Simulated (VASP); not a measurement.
# Al4Ag3 in VASP: single point with PBE

Aim: the single point of Al4Ag3 with PBE.

All numbers are computed with VASP 6.6.1; they aren't measurements. Logs are shortened: lines on timing, memory, paths and dates and some standing lists are left out, and cuts for length are marked.

### Step 1. The cell of the first run

The cell holds a slab with vacuum, 7 atoms: a = 2.926 Å, b = 2.926 Å, c = 28.283 Å, α = 90.00°, β = 90.00°, γ = 120.00°.

### Step 2. Single point, PBE

Contents of INCAR:

```
PREC = Accurate ; ENCUT = 400
EDIFF = 1E-6 ; ISMEAR = -1
SIGMA = 0.05 ; LREAL = F
LASPH = T ; NELM = 120
ALGO = Normal ; ISIF = 2
LWAVE = F ; LCHARG = F
LDIPOL = T ; IDIPOL = 3
DIPOL = 0.5 0.5 0.500 ; GGA = PE
NBANDS = 32 ; GGA_COMPAT = F
NELMDL = -8
```

Contents of KPOINTS:

```
regular mesh
0
Gamma
  10 10 1
```

Contents of POSCAR:

```
Al4Ag3
1.0
    2.9263865524      0.0000000000      0.0000000000
   -1.4631932762      2.5343250957      0.0000000000
    0.0000000000      0.0000000000     28.2828132900
Al Ag
4 3
Direct
    0.0000000000      0.0000000000      0.2651787120
    0.0000000000      0.0000000000      0.4217262373
    0.0000000000      0.0000000000      0.5782737627
    0.0000000000      0.0000000000      0.7348212880
    0.6666666700      0.3333333400      0.3434524747
    0.6666666700      0.3333333400      0.5000000000
    0.6666666700      0.3333333400      0.6565475253
```

Potentials or basis: VASP PAW PBE potentials, release 64 (Al, Ag).

Launch:

```bash
cat potpaw_PBE.64/Al/POTCAR potpaw_PBE.64/Ag/POTCAR > POTCAR
mpirun -np 1 vasp_std > vasp.out
```

OUTCAR:

```text
PREC = Accurate
   ENCUT = 400
   EDIFF = 1E-6
   ISMEAR = -1
   LREAL = F
   LASPH = T
   NELM = 120
   ISIF = 2
   GGA = PE
   NELMDL = -8

 ion  position               nearest neighbor table
   1  0.000  0.000  0.265-   5 2.78   5 2.78   5 2.78
   2  0.000  0.000  0.422-   5 2.78   6 2.78   5 2.78   5 2.78   6 2.78   6 2.78
   3  0.000  0.000  0.578-   7 2.78   6 2.78   7 2.78   7 2.78   6 2.78   6 2.78
   4  0.000  0.000  0.735-   7 2.78   7 2.78   7 2.78
   5  0.667  0.333  0.343-   2 2.78   1 2.78   2 2.78   2 2.78   1 2.78   1 2.78
   6  0.667  0.333  0.500-   2 2.78   3 2.78   2 2.78   3 2.78   2 2.78   3 2.78
   7  0.667  0.333  0.657-   3 2.78   4 2.78   3 2.78   3 2.78   4 2.78   4 2.78

  LATTYP: Found a hexagonal cell.
 ALAT       =     2.9263865524
 C/A-ratio  =     9.6647564440

  Lattice vectors:

 A1 = (   2.9263865524,   0.0000000000,   0.0000000000)
 A2 = (  -1.4631932762,   2.5343250957,   0.0000000000)
 A3 = (   0.0000000000,   0.0000000000,  28.2828132900)

Analysis of symmetry for initial positions (statically):
=====================================================================
 Subroutine PRICEL returns:
 Original cell was already a primitive cell.

 Routine SETGRP: Setting up the symmetry group for a
 hexagonal supercell.

 Subroutine GETGRP returns: Found 12 space group operations
 (whereof 12 operations were pure point group operations)
 out of a pool of 24 trial point group operations.

The static configuration has the point symmetry D_3h.

Analysis of symmetry for dynamics (positions and initial velocities):
=====================================================================
 Subroutine PRICEL returns:
 Original cell was already a primitive cell.

 Routine SETGRP: Setting up the symmetry group for a
 hexagonal supercell.

 Subroutine GETGRP returns: Found 12 space group operations
 (whereof 12 operations were pure point group operations)
 out of a pool of 24 trial point group operations.

The dynamic configuration has the point symmetry D_3h.

 Subroutine INISYM returns: Found 12 space group operations
 (whereof 12 operations are pure point group operations),
 and found     1 'primitive' translations

----------------------------------------------------------------------------------------

                                     Primitive cell

  volume of cell :     209.7571

  direct lattice vectors                    reciprocal lattice vectors
     2.926386552  0.000000000  0.000000000     0.341718355  0.197291184  0.000000000
    -1.463193276  2.534325096  0.000000000     0.000000000  0.394582369  0.000000000
     0.000000000  0.000000000 28.282813290     0.000000000  0.000000000  0.035357162

  length of vectors
     2.926386552  2.926386552 28.282813290     0.394582369  0.394582369  0.035357162

  position of ions in fractional coordinates (direct lattice)
     0.000000000  0.000000000  0.265178712
     0.000000000  0.000000000  0.421726237
     0.000000000  0.000000000  0.578273763
     0.000000000  0.000000000  0.734821288
     0.666666670  0.333333340  0.343452475
     0.666666670  0.333333340  0.500000000
     0.666666670  0.333333340  0.656547525

  ion indices of the primitive-cell ions
   primitive index   ion index
                 1           1
                 2           2
                 3           3
                 4           4
                 5           5
                 6           6
                 7           7

----------------------------------------------------------------------------------------

 KPOINTS: regular mesh

Automatic generation of k-mesh.
 Grid dimensions read from file:
 generate k-points for:   10   10    1

 Generating k-lattice:

  Cartesian coordinates                     Fractional coordinates (reciprocal lattice)
     0.034171836  0.019729118  0.000000000     0.100000000  0.000000000  0.000000000
     0.000000000  0.039458237  0.000000000     0.000000000  0.100000000  0.000000000
     0.000000000  0.000000000  0.035357162     0.000000000  0.000000000  1.000000000

  Length of vectors
     0.039458237  0.039458237  0.035357162

  Shift w.r.t. Gamma in fractional coordinates (k-lattice)
     0.000000000  0.000000000  0.000000000

 Subroutine IBZKPT returns following result:
 ===========================================

 Found     14 irreducible k-points:

 Following reciprocal coordinates:
            Coordinates               Weight
  0.000000  0.000000  0.000000      1.000000
  0.100000  0.000000  0.000000      6.000000
  0.200000  0.000000  0.000000      6.000000
  0.300000  0.000000  0.000000      6.000000
  0.400000  0.000000  0.000000      6.000000
  0.500000  0.000000  0.000000      3.000000
  0.100000  0.100000  0.000000      6.000000
  0.200000  0.100000  0.000000     12.000000
  0.300000  0.100000  0.000000     12.000000
  0.400000  0.100000  0.000000     12.000000
  0.200000  0.200000  0.000000      6.000000
  0.300000  0.200000  0.000000     12.000000
  0.400000  0.200000  0.000000      6.000000
  0.300000  0.300000  0.000000      6.000000
   k-points           NKPTS =     14   k-points in BZ     NKDIM =     14   number of bands    NBANDS=     32
   number of dos      NEDOS =    301   number of ions     NIONS =      7
   total plane-waves  NPLWV =  76800
   dimension x,y,z NGX =    20 NGY =   20 NGZ =  192
   dimension x,y,z NGXF=    40 NGYF=   40 NGZF=  384
   ions per type =               4   3
   NGX,Y,Z   is equivalent  to a cutoff of  11.36, 11.36, 11.29 a.u.
   NGXF,Y,Z  is equivalent  to a cutoff of  22.72, 22.72, 22.57 a.u.
 SYSTEM =  unknown system
   PREC   = accura    normal or accurate (medium, high low for compatibility)
   ISTART =      0    job   : 0-new  1-cont  2-samecut
   ICHARG =      2    charge: 1-file 2-atom 10-const
   ISPIN  =      1    spin polarized calculation?
   LNONCOLLINEAR =      F non collinear calculations
   LSORBIT =      F    spin-orbit coupling
   LASPH  =      T    aspherical Exc in radial PAW
   ENCUT  =  400.0 eV  29.40 Ry    5.42 a.u.   4.77  4.77 46.12*2*pi/ulx,y,z
   NELM   =    120;   NELMIN=  2; NELMDL= -8     # of ELM steps
   EDIFF  = 0.1E-05   stopping-criterion for ELM
   LREAL  =      F    real-space projection
   EDIFFG = 0.1E-04   stopping-criterion for IOM
   NSW    =      0    number of steps for IOM
   IBRION =     -1    ionic relax: 0-MD 1-quasi-New 2-CG
   NFREE  =      0    steps in history (QN), initial steepest desc. (CG)
   ISIF   =      2    stress and relaxation
   ISYM   =      2    0-nonsym 1-usesym 2-fastsym
   POTIM  = 0.5000    time-step for ionic-motion
   TEBEG  =    0.0;   TEEND  =   0.0 temperature during run
   PSTRESS=    0.0 pullay stress
   NELECT =      45.0000    total number of electrons
   NUPDOWN=      -1.0000    fix difference up-down
   EMIN   =  10.00;   EMAX   =-10.00  energy-range for DOS
   EFERMI =   0.00;   METHOD = LEGACY
   ISMEAR =    -1;   SIGMA  =   0.05  broadening in eV -4-tet -1-fermi 0-gaus
   EFERMI_NEDOS =   21; number of points for ismear=-14 and -15
   IALGO  =     38    algorithm
   IMIX   =      4    mixing-type and parameters
     AMIX     =   0.40;   BMIX     =  1.00
     AMIX_MAG =   1.60;   BMIX_MAG =  1.00
  volume/ion in A,a.u.               =      29.97       202.22
  Fermi-wavevector in a.u.,A,eV,Ry     =   0.980032  1.851991 13.067881  0.960462
  Thomas-Fermi vector in A             =   2.110931
   LORBIT       =      0    0 simple, 1 ext, 2 COOP (PROOUT), +10 PAW based schemes
   GGA     = PE    functional components
   LHFCALC =     F    Hartree Fock is set to
   AEXX    =    0.0000 exact exchange contribution
   IVDW    =     0    specifies the selected vdW correction
   LEPSILON=     F    determine dielectric tensor
   LRPA    =     F    only Hartree local field effects (RPA)
 non-spin polarized calculation
  energy-cutoff  :      400.00
  volume of cell :      209.76
 maximum number of plane-waves:      3844
 NGX is ok and might be reduce to    20
   NGX =  9   NGY =  9   NGZ = 93

 dipolmoment           0.000000      0.000000     -0.000000 electrons x Angstroem

 number of electron      45.0000022 magnetization

 dipolmoment           0.000000      0.000000      0.000000 electrons x Angstroem

 Free energy of the ion-electron system (eV)
  ---------------------------------------------------
  ext. energy  EPLUGINS =         0.00000000
  ---------------------------------------------------
  free energy    TOTEN  =       -22.44708142 eV

  energy without entropy =      -22.40494892  energy(sigma->0) =      -22.42601517

 E-fermi :   2.9017     XC(G=0):  -6.7978

 val. band max:        2.8754554220   @ k =   0.3000   0.3000   0.0000
 cond. band min:       2.9061438779   @ k =   0.3000   0.1000   0.0000
 fundamental gap:      0.0306884559
 Fermi energy:         2.9017174679

 k-point     1 :       0.0000    0.0000    0.0000
  band No.  band energies     occupation
      1      -7.2062      2.00000
      2      -6.7511      2.00000
      3      -6.0021      2.00000
      4      -5.6448      2.00000
      5      -4.1986      2.00000
      6      -3.8837      2.00000
[... 24 lines left out ...]
     31      11.2409      0.00000
     32      12.3251      0.00000

 k-point     2 :       0.1000    0.0000    0.0000
  band No.  band energies     occupation
      1      -6.9739      2.00000
      2      -6.5263      2.00000
      3      -5.7840      2.00000
      4      -5.4692      2.00000
      5      -3.9936      2.00000
      6      -3.7194      2.00000
[... 24 lines left out ...]
     31      11.3302      0.00000
     32      11.4551      0.00000

 k-point     3 :       0.2000    0.0000    0.0000
  band No.  band energies     occupation
      1      -6.3016      2.00000
      2      -5.8867      2.00000
      3      -5.1749      2.00000
      4      -4.9826      2.00000
      5      -3.5762      2.00000
      6      -3.4102      2.00000
[... 24 lines left out ...]
     31       8.8116      0.00000
     32       8.9752      0.00000

 k-point     4 :       0.3000    0.0000    0.0000
  band No.  band energies     occupation
      1      -5.2894      2.00000
      2      -4.9862      2.00000
      3      -4.3770      2.00000
      4      -4.3484      2.00000
      5      -3.5838      2.00000
      6      -3.4728      2.00000
[... 24 lines left out ...]
     31       9.4289      0.00000
     32       9.4518      0.00000

 k-point     5 :       0.4000    0.0000    0.0000
  band No.  band energies     occupation
      1      -4.3009      2.00000
      2      -4.2990      2.00000
      3      -3.9319      2.00000
      4      -3.9299      2.00000
      5      -3.7753      2.00000
      6      -3.6293      2.00000
[... 234 lines left out ...]
     31       6.7696      0.00000
     32       7.0320      0.00000

 k-point    12 :       0.3000    0.2000    0.0000
  band No.  band energies     occupation
      1      -4.0000      2.00000
      2      -3.8643      2.00000
      3      -3.5360      2.00000
      4      -3.5104      2.00000
      5      -3.2710      2.00000
      6      -3.2553      2.00000
[... 24 lines left out ...]
     31       6.0948      0.00000
     32       7.0774      0.00000

 k-point    13 :       0.4000    0.2000    0.0000
  band No.  band energies     occupation
      1      -3.8127      2.00000
      2      -3.6249      2.00000
      3      -3.4487      2.00000
      4      -3.4439      2.00000
      5      -3.3501      2.00000
      6      -3.3149      2.00000
[... 24 lines left out ...]
     31       5.8251      0.00000
     32       6.5445      0.00000

 k-point    14 :       0.3000    0.3000    0.0000
  band No.  band energies     occupation
      1      -3.6044      2.00000
      2      -3.4410      2.00000
      3      -3.2716      2.00000
      4      -3.0616      2.00000
      5      -3.0569      2.00000
      6      -2.9699      2.00000
[... 24 lines left out ...]
     31       6.6658      0.00000
     32       6.8568      0.00000

------------------------ aborting loop because EDIFF is reached ----------------------------------------

 vacuum level on the upper side and lower side of the slab       (xc-potential included)        -0.149        -0.149

  FORCE on cell =-STRESS in cart. coord.  units (eV):
  Direction    XX          YY          ZZ          XY          YZ          ZX
  --------------------------------------------------------------------------------------
  -------------------------------------------------------------------------------------
  Total       -0.5110991     -0.5110991      3.1069932      0.0000000      0.0000000      0.0000000
  in kB       -3.9039033     -3.9039033     23.7319957      0.0000000      0.0000000      0.0000000
  external PRESSURE =       5.3080631 kB  Pullay stress =       0.0000000 kB

 VOLUME and BASIS-vectors are now :
 -----------------------------------------------------------------------------
  energy-cutoff  :      400.00
  volume of cell :      209.76
      direct lattice vectors                 reciprocal lattice vectors
     2.926386552  0.000000000  0.000000000     0.341718355  0.197291184  0.000000000
    -1.463193276  2.534325096  0.000000000     0.000000000  0.394582369  0.000000000
     0.000000000  0.000000000 28.282813290     0.000000000  0.000000000  0.035357162

 POSITION                                       TOTAL-FORCE (eV/Angst)
 -----------------------------------------------------------------------------------
      0.00000      0.00000      7.50000        -0.000000      0.000000     -0.474935
      0.00000      0.00000     11.92760        -0.000000      0.000000      0.061841
      0.00000      0.00000     16.35521        -0.000000     -0.000000     -0.061841
      0.00000      0.00000     20.78281        -0.000000     -0.000000      0.474935
      1.46319      0.84478      9.71380         0.000000      0.000000      0.313360
      1.46319      0.84478     14.14141        -0.000000      0.000000      0.000000
      1.46319      0.84478     18.56901         0.000000      0.000000     -0.313360
 -----------------------------------------------------------------------------------
    total drift:                                0.000001     -0.000015      0.000000

  FREE ENERGIE OF THE ION-ELECTRON SYSTEM (eV)
  ---------------------------------------------------
  free  energy   TOTEN  =       -22.4470814201 eV

  energy  without entropy=      -22.4049489212  energy(sigma->0) =      -22.42601517

 vacuum level on the upper side and lower side of the slab         7.124         7.124
```

Run time: 2.4 min. Hardware: 1 thread of Intel Xeon 8481C, shared host; peak memory 0.27 GiB.

What came out:

- Free energy: -22.4471 eV
- Largest force: 0.475 eV/Å
- Band gap on the k mesh: zero (an odd number of electrons rules out a gap without spin polarisation)

Forces on the atoms (eV/Å):
```
Al   0.000  0.000 -0.475
Al   0.000  0.000  0.062
Al   0.000  0.000 -0.062
Al   0.000  0.000  0.475
Ag   0.000  0.000  0.313
Ag   0.000  0.000  0.000
Ag   0.000  0.000 -0.313
```

Levels at points of the mesh, in eV from the Fermi level:
| k point | band 19 | band 20 | band 21 | band 22 | band 23 | band 24 | band 25 | band 26 | band 27 | band 28 |
| --- | --- | --- | --- | --- | --- | --- | --- | --- | --- | --- |
| (0.00, 0.00, 0.00) | -4.69 | -4.69 | -4.39 | -2.85 | -2.20 | 1.41 | 2.75 | 3.57 | 4.56 | 4.71 |
| (0.50, 0.00, 0.00) | -2.66 | -2.40 | -2.04 | -1.78 | -1.02 | -0.15 | 1.26 | 1.61 | 2.22 | 2.69 |

The gap in the log of VASP goes by the Fermi energy; the results here count the filled bands.